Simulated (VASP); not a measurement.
# CoO in VASP: a series of runs

Runs on CoO. Level: PBEsol. Tasks: single point, relaxation of shape and atoms at fixed volume.

Program: VASP 6.6.1. These are calculated values, not measurements. Logs are shortened: lines on timing, memory, paths and dates and some standing lists are left out, and cuts for length are marked.

## Step 1: The cell of the first run

The structure is hexagonal, space group P6_3mc (No. 186). The conventional cell has a = 3.170 Å, b = 3.170 Å, c = 5.322 Å, α = 90.00°, β = 90.00°, γ = 120.00°. Within 2.6 Å of Co (site symmetry 3m) lie 4 O at 1.93 to 1.97 Å. O (site symmetry 3m) has 4 Co at 1.93 to 1.97 Å within 2.6 Å.

## Step 2: Single point, PBEsol, collinear spin, ferromagnetic start

File INCAR:

```
SYSTEM = CoO
ALGO = Normal ; EDIFF = 1E-6
ENCUT = 520 ; GGA = PS
ISIF = 2 ; ISMEAR = -1
ISPIN = 2 ; LASPH = .True.
LCHARG = .False. ; LMAXMIX = 4
LORBIT = 11 ; LREAL = .False.
LWAVE = .False. ; MAGMOM = 3.2 3.2 0 0
NBANDS = 27 ; NELM = 150
PREC = Accurate ; SIGMA = 0.15
```

File KPOINTS:

```
k-points
0
Gamma
  8 8 5
  0 0 0
```

File POSCAR:

```
CoO
1.0
    3.1695078146      0.0000000000      0.0000000000
   -1.5847539073      2.7448742849      0.0000000000
    0.0000000000      0.0000000000      5.3219596019
Co O
2 2
Direct
    0.0000000000      0.0000000000      0.0063221071
    0.3333333333      0.6666666667      0.5063217685
    0.0000000000      0.0000000000      0.3686801176
    0.3333333333      0.6666666667      0.8686770067
```

Potentials or basis: VASP PAW PBE potentials, release 64 (Co, O).

Run with:

```
$ cat potpaw_PBE.64/Co/POTCAR potpaw_PBE.64/O/POTCAR > POTCAR
$ mpirun -np 1 vasp_std > vasp.out
```

OUTCAR:

```text
SYSTEM = CoO
   EDIFF = 1E-6
   ENCUT = 520
   GGA = PS
   ISIF = 2
   ISMEAR = -1
   ISPIN = 2
   LASPH = .True.
   LORBIT = 11
   LREAL = .False.
   NELM = 150
   PREC = Accurate

 ion  position               nearest neighbor table
   1  0.000  0.000  0.006-   3 1.93   4 1.97   4 1.97   4 1.97
   2  0.333  0.667  0.506-   4 1.93   3 1.97   3 1.97   3 1.97
   3  0.000  0.000  0.369-   1 1.93   2 1.97   2 1.97   2 1.97
   4  0.333  0.667  0.869-   2 1.93   1 1.97   1 1.97   1 1.97

  LATTYP: Found a hexagonal cell.
 ALAT       =     3.1695078146
 C/A-ratio  =     1.6791123143

  Lattice vectors:

 A1 = (   3.1695078146,   0.0000000000,   0.0000000000)
 A2 = (  -1.5847539073,   2.7448742849,   0.0000000000)
 A3 = (   0.0000000000,   0.0000000000,   5.3219596019)

Analysis of symmetry for initial positions (statically):
=====================================================================
 Subroutine PRICEL returns:
 Original cell was already a primitive cell.

 Routine SETGRP: Setting up the symmetry group for a
 hexagonal supercell.

 Subroutine GETGRP returns: Found 12 space group operations
 (whereof  6 operations were pure point group operations)
 out of a pool of 24 trial point group operations.

The static configuration has the point symmetry C_3v.
 The point group associated with its full space group is C_6v.

Analysis of symmetry for dynamics (positions and initial velocities):
=====================================================================
 Subroutine PRICEL returns:
 Original cell was already a primitive cell.

 Routine SETGRP: Setting up the symmetry group for a
 hexagonal supercell.

 Subroutine GETGRP returns: Found 12 space group operations
 (whereof  6 operations were pure point group operations)
 out of a pool of 24 trial point group operations.

The dynamic configuration has the point symmetry C_3v.
 The point group associated with its full space group is C_6v.

Analysis of structural, dynamic, and magnetic symmetry:
=====================================================================
 Subroutine PRICEL returns:
 Original cell was already a primitive cell.

 Routine SETGRP: Setting up the symmetry group for a
 hexagonal supercell.

 Subroutine GETGRP returns: Found 12 space group operations
 (whereof  6 operations were pure point group operations)
 out of a pool of 24 trial point group operations.

The overall configuration has the point symmetry C_3v.
 The point group associated with its full space group is C_6v.

 Subroutine INISYM returns: Found 12 space group operations
 (whereof  6 operations are pure point group operations),
 and found     1 'primitive' translations

----------------------------------------------------------------------------------------

                                     Primitive cell

  volume of cell :      46.3005

  direct lattice vectors                    reciprocal lattice vectors
     3.169507815  0.000000000  0.000000000     0.315506400  0.182157705  0.000000000
    -1.584753907  2.744874285  0.000000000     0.000000000  0.364315410  0.000000000
     0.000000000  0.000000000  5.321959602     0.000000000  0.000000000  0.187900712

  length of vectors
     3.169507815  3.169507815  5.321959602     0.364315410  0.364315410  0.187900712

  position of ions in fractional coordinates (direct lattice)
     0.000000000  0.000000000  0.006322107
     0.333333333  0.666666667  0.506321769
     0.000000000  0.000000000  0.368680118
     0.333333333  0.666666667  0.868677007

  ion indices of the primitive-cell ions
   primitive index   ion index
                 1           1
                 2           2
                 3           3
                 4           4

----------------------------------------------------------------------------------------

 KPOINTS: k-points

Automatic generation of k-mesh.
 Grid dimensions read from file:
 generate k-points for:    8    8    5

 Generating k-lattice:

  Cartesian coordinates                     Fractional coordinates (reciprocal lattice)
     0.039438300  0.022769713  0.000000000     0.125000000  0.000000000  0.000000000
     0.000000000  0.045539426  0.000000000     0.000000000  0.125000000  0.000000000
     0.000000000  0.000000000  0.037580142     0.000000000  0.000000000  0.200000000

  Length of vectors
     0.045539426  0.045539426  0.037580142

  Shift w.r.t. Gamma in fractional coordinates (k-lattice)
     0.000000000  0.000000000  0.000000000

 Subroutine IBZKPT returns following result:
 ===========================================

 Found     30 irreducible k-points:

 Following reciprocal coordinates:
            Coordinates               Weight
  0.000000  0.000000  0.000000      1.000000
  0.125000  0.000000  0.000000      6.000000
  0.250000  0.000000  0.000000      6.000000
  0.375000  0.000000  0.000000      6.000000
  0.500000  0.000000  0.000000      3.000000
  0.125000  0.125000  0.000000      6.000000
[... 16 lines left out ...]
  0.250000  0.000000  0.400000     12.000000
  0.375000  0.000000  0.400000     12.000000
 [... further k-points ...]
   k-points           NKPTS =     30   k-points in BZ     NKDIM =     30   number of bands    NBANDS=     27
   number of dos      NEDOS =    301   number of ions     NIONS =      4
   total plane-waves  NPLWV =  23040
   dimension x,y,z NGX =    24 NGY =   24 NGZ =   40
   dimension x,y,z NGXF=    48 NGYF=   48 NGZF=   80
   ions per type =               2   2
   NGX,Y,Z   is equivalent  to a cutoff of  12.59, 12.59, 12.50 a.u.
   NGXF,Y,Z  is equivalent  to a cutoff of  25.18, 25.18, 24.99 a.u.
 SYSTEM =  CoO
   PREC   = accura    normal or accurate (medium, high low for compatibility)
   ISTART =      0    job   : 0-new  1-cont  2-samecut
   ICHARG =      2    charge: 1-file 2-atom 10-const
   ISPIN  =      2    spin polarized calculation?
   LNONCOLLINEAR =      F non collinear calculations
   LSORBIT =      F    spin-orbit coupling
   LASPH  =      T    aspherical Exc in radial PAW
   ENCUT  =  520.0 eV  38.22 Ry    6.18 a.u.   5.89  5.89  9.90*2*pi/ulx,y,z
   NELM   =    150;   NELMIN=  2; NELMDL= -5     # of ELM steps
   EDIFF  = 0.1E-05   stopping-criterion for ELM
   LREAL  =      F    real-space projection
   EDIFFG = 0.1E-04   stopping-criterion for IOM
   NSW    =      0    number of steps for IOM
   IBRION =     -1    ionic relax: 0-MD 1-quasi-New 2-CG
   NFREE  =      0    steps in history (QN), initial steepest desc. (CG)
   ISIF   =      2    stress and relaxation
   ISYM   =      2    0-nonsym 1-usesym 2-fastsym
   POTIM  = 0.5000    time-step for ionic-motion
   TEBEG  =    0.0;   TEEND  =   0.0 temperature during run
   PSTRESS=    0.0 pullay stress
   NELECT =      30.0000    total number of electrons
   NUPDOWN=      -1.0000    fix difference up-down
   EMIN   =  10.00;   EMAX   =-10.00  energy-range for DOS
   EFERMI =   0.00;   METHOD = LEGACY
   ISMEAR =    -1;   SIGMA  =   0.15  broadening in eV -4-tet -1-fermi 0-gaus
   EFERMI_NEDOS =   21; number of points for ismear=-14 and -15
   IALGO  =     38    algorithm
   IMIX   =      4    mixing-type and parameters
     AMIX     =   0.40;   BMIX     =  1.00
     AMIX_MAG =   1.60;   BMIX_MAG =  1.00
  volume/ion in A,a.u.               =      11.58        78.11
  Fermi-wavevector in a.u.,A,eV,Ry     =   1.416620  2.677023 27.304329  2.006812
  Thomas-Fermi vector in A             =   2.537935
   LORBIT       =     11    0 simple, 1 ext, 2 COOP (PROOUT), +10 PAW based schemes
   GGA     = PS    functional components
   LHFCALC =     F    Hartree Fock is set to
   AEXX    =    0.0000 exact exchange contribution
   IVDW    =     0    specifies the selected vdW correction
   LEPSILON=     F    determine dielectric tensor
   LRPA    =     F    only Hartree local field effects (RPA)
 spin polarized calculation
  energy-cutoff  :      520.00
  volume of cell :       46.30
 maximum number of plane-waves:      1273
 NGX is ok and might be reduce to    24

 number of electron      30.0000017 magnetization       5.6162154

 Free energy of the ion-electron system (eV)
  ---------------------------------------------------
  ext. energy  EPLUGINS =         0.00000000
  ---------------------------------------------------
  free energy    TOTEN  =       -28.44053529 eV

  energy without entropy =      -28.09298518  energy(sigma->0) =      -28.26676024

 E-fermi :   5.7895     XC(G=0): -11.4175

 val. band max:        5.7865973230   @ k =   0.3750   0.0000   0.2000
 cond. band min:       5.7963313704   @ k =   0.1250   0.0000   0.0000
 fundamental gap:      0.0097340474
 Fermi energy:         5.7894645730

 spin component 1

 k-point     1 :       0.0000    0.0000    0.0000
  band No.  band energies     occupation
      1     -14.1433      1.00000
      2     -13.5293      1.00000
      3      -1.3439      1.00000
      4      -0.5428      1.00000
      5      -0.2096      1.00000
      6      -0.2096      1.00000
[... 19 lines left out ...]
     26      20.7045      0.00000
     27      21.9804      0.00000
[... 667 lines left out ...]
      5      -0.0611      1.00000
      6       0.0027      1.00000
[... 19 lines left out ...]
     26      19.5564      0.00000
     27      20.5370      0.00000

 [... further k-points ...]

 spin component 2

 k-point     1 :       0.0000    0.0000    0.0000
  band No.  band energies     occupation
      1     -13.5987      1.00000
      2     -12.9521      1.00000
      3      -0.8402      1.00000
      4       0.6543      1.00000
      5       0.9715      1.00000
      6       0.9715      1.00000
[... 19 lines left out ...]
     26      21.2127      0.00000
     27      22.6414      0.00000
[... 667 lines left out ...]
      5       0.8314      1.00000
      6       0.9671      1.00000
[... 19 lines left out ...]
     26      20.1467      0.00000
     27      21.0994      0.00000

 [... further k-points ...]
[... 5 lines left out ...]
  --------------------------------------------------------------------------------------
  -------------------------------------------------------------------------------------
  Total       -2.7155534     -2.7155534     -2.0872605      0.0000000      0.0000000      0.0000000
  in kB      -93.9686677    -93.9686677    -72.2273004      0.0000000      0.0000000      0.0000000
  external PRESSURE =     -86.7215453 kB  Pullay stress =       0.0000000 kB

 VOLUME and BASIS-vectors are now :
 -----------------------------------------------------------------------------
  energy-cutoff  :      520.00
  volume of cell :       46.30
      direct lattice vectors                 reciprocal lattice vectors
     3.169507815  0.000000000  0.000000000     0.315506400  0.182157705  0.000000000
    -1.584753907  2.744874285  0.000000000     0.000000000  0.364315410  0.000000000
     0.000000000  0.000000000  5.321959602     0.000000000  0.000000000  0.187900712

 POSITION                                       TOTAL-FORCE (eV/Angst)
 -----------------------------------------------------------------------------------
      0.00000      0.00000      0.03365         0.000000     -0.000000     -0.192463
     -0.00000      1.82992      2.69462         0.000000     -0.000000     -0.192463
      0.00000      0.00000      1.96210        -0.000000     -0.000000      0.192463
     -0.00000      1.82992      4.62306         0.000000      0.000000      0.192463
 -----------------------------------------------------------------------------------
    total drift:                                0.000000     -0.000000     -0.000290

  FREE ENERGIE OF THE ION-ELECTRON SYSTEM (eV)
  ---------------------------------------------------
  free  energy   TOTEN  =       -28.4405352905 eV

  energy  without entropy=      -28.0929851848  energy(sigma->0) =      -28.26676024

 total charge

# of ion       s       p       d       tot
------------------------------------------
    1        0.348   0.441   7.180   7.970
    2        0.348   0.441   7.180   7.970
    3        1.547   3.413   0.000   4.960
    4        1.547   3.413   0.000   4.960
--------------------------------------------------
tot          3.790   7.708  14.361  25.859

 magnetization (x)

# of ion       s       p       d       tot
------------------------------------------
    1        0.015   0.050   2.354   2.418
    2        0.015   0.050   2.354   2.418
    3        0.020   0.283   0.000   0.304
    4        0.020   0.283   0.000   0.304
--------------------------------------------------
tot          0.071   0.666   4.707   5.444
```

Run time: 2 min. Hardware: 1 thread of Oxide Virtual Turin-like, shared host; peak memory 0.17 GiB.

Results:

* Free energy: -28.4405 eV
* Pressure: -8.7 GPa
* Largest force: 0.192 eV/Å
* Net moment: 5.62 μB per cell
* Site moments: Co +2.42; O +0.30 μB
* Valence electrons inside the program's atomic spheres: Co 7.97; O 4.96

Forces in eV/Å, atoms in the order of the input:
```
Co   0.000  0.000 -0.192
Co   0.000  0.000 -0.192
O    0.000  0.000  0.192
O    0.000  0.000  0.192
```

Levels at points of the mesh, in eV from the Fermi level:
Spin up:
```
           k point  band 14  band 15  band 16  band 17  band 18  band 19  band 20  band 21  band 22  band 23
(0.00, 0.00, 0.00)    -0.70    -0.70    -0.11     0.22     0.22     0.28     5.39     6.75    13.45    13.76
(0.50, 0.00, 0.00)    -2.13    -1.88    -1.77    -0.75    -0.47     5.57     5.96     6.94     9.33    10.37
```
Spin down:
| k point | band 9 | band 10 | band 11 | band 12 | band 13 | band 14 | band 15 | band 16 |
| --- | --- | --- | --- | --- | --- | --- | --- | --- |
| (0.00, 0.00, 0.00) | -0.75 | -0.75 | -0.21 | -0.21 | -0.06 | 0.50 | 1.39 | 1.39 |
| (0.50, 0.00, 0.00) | -0.93 | -0.67 | -0.20 | -0.11 | -0.01 | 0.10 | 0.57 | 0.62 |

Caveat: the cell stands under tension; the PAW data sets were made with another functional, which shifts forces and pressure a little; semilocal functionals often make such compounds metallic where correlation or magnetic order opens a gap, which also shifts bond lengths. With open d or f shells a metallic result of PBEsol can be an artefact of self-interaction; +U or a hybrid may open a gap.

## Step 3: Relaxation of shape and atoms at fixed volume, PBEsol, collinear spin, ferromagnetic start

File INCAR:

```
SYSTEM = CoO
PREC = Accurate ; ENCUT = 600
EDIFF = 1E-6 ; ISMEAR = -1
SIGMA = 0.15 ; LREAL = .FALSE.
LASPH = .TRUE. ; NELM = 150
ALGO = Normal ; ISIF = 4
LWAVE = .FALSE. ; LCHARG = .FALSE.
ISPIN = 2 ; MAGMOM = 3.2 3.2 0 0
LORBIT = 11 ; LMAXMIX = 4
GGA = PS ; IBRION = 2
NSW = 80 ; EDIFFG = -0.01
```

File KPOINTS:

```
regular mesh
0
G
  8 8 5
  0 0 0
```

File POSCAR:

```
CoO
1.0
    3.1976457400      0.0000000000      0.0000000000
   -1.5988228700      2.7692424500      0.0000000000
    0.0000000000      0.0000000000      5.2287097100
Co O
2 2
Direct
    0.0000000000      0.0000000000      0.0034741400
    0.3333333300      0.6666666700      0.5033624100
    0.0000000000      0.0000000000      0.3716088500
    0.3333333300      0.6666666700      0.8715556000
```

Potentials or basis: VASP PAW PBE potentials, release 64 (Co, O).

Run with:

```
$ cat potpaw_PBE.64/Co/POTCAR potpaw_PBE.64/O/POTCAR > POTCAR
$ mpirun -np 1 vasp_std > vasp.out
```

Wall time 10 min (1 thread of Oxide Virtual Turin-like, shared host); peak memory 0.22 GiB.

It converged, with:

* Free energy: -28.4499 eV
* Energy gained by relaxing: 2.5 meV/atom
* Ionic steps: 6
* Pressure after relaxing: -8.6 GPa
* Largest force after relaxing: 0.004 eV/Å
* Net moment: 5.61 μB per cell
* Site moments: Co +2.42; O +0.30 μB
* Valence electrons inside the program's atomic spheres: Co 7.97; O 4.96

Forces on the atoms (eV/Å):
```
Co   0.000  0.000  0.003
Co   0.000  0.000  0.004
O    0.000  0.000 -0.003
O    0.000  0.000 -0.004
```

Stress tensor (GPa, compression positive):
```
-8.64  0.00  0.00
 0.00 -8.64  0.00
 0.00  0.00 -8.45
```

The path:
```tsv
step	energy change (eV)	largest force (eV/Å)	pressure (GPa)	volume (Å³)
1	0.0000	0.2270	-8.27	46.30
2	-0.0099	0.0354	-8.54	46.30
3	-0.0099	0.0132	-8.51	46.30
4	-0.0099	0.0089	-8.51	46.30
5	-0.0100	0.0074	-8.54	46.30
6	-0.0101	0.0038	-8.57	46.30
```

Final structure:
```xyz
4
Lattice="3.1806 0.0000 0.0000 -1.5903 2.7545 0.0000 0.0000 0.0000 5.2847" Properties=species:S:1:pos:R:3 pbc="T T T"
Co    0.0000    0.0000    0.0105
Co    0.0000    1.8363    2.6528
O     0.0000    0.0000    1.9713
O     0.0000    1.8363    4.6137
```

Levels at points of the mesh, in eV from the Fermi level:
Spin up:
```
           k point  band 16  band 17  band 18  band 19  band 20  band 21
(0.00, 0.00, 0.00)    -0.02     0.10     0.27     0.27     5.35     6.77
(0.50, 0.00, 0.00)    -1.77    -0.70    -0.54     5.59     5.96     7.00
```
Spin down:
```tsv
k point	band 9	band 10	band 11	band 12	band 13	band 14	band 15	band 16
(0.00, 0.00, 0.00)	-0.75	-0.75	-0.21	-0.21	0.11	0.53	1.52	1.52
(0.50, 0.00, 0.00)	-0.81	-0.79	-0.26	-0.10	0.00	0.04	0.59	0.64
```

Caveat: the PAW data sets were made with another functional, which shifts forces and pressure a little; semilocal functionals often make such compounds metallic where correlation or magnetic order opens a gap, which also shifts bond lengths.
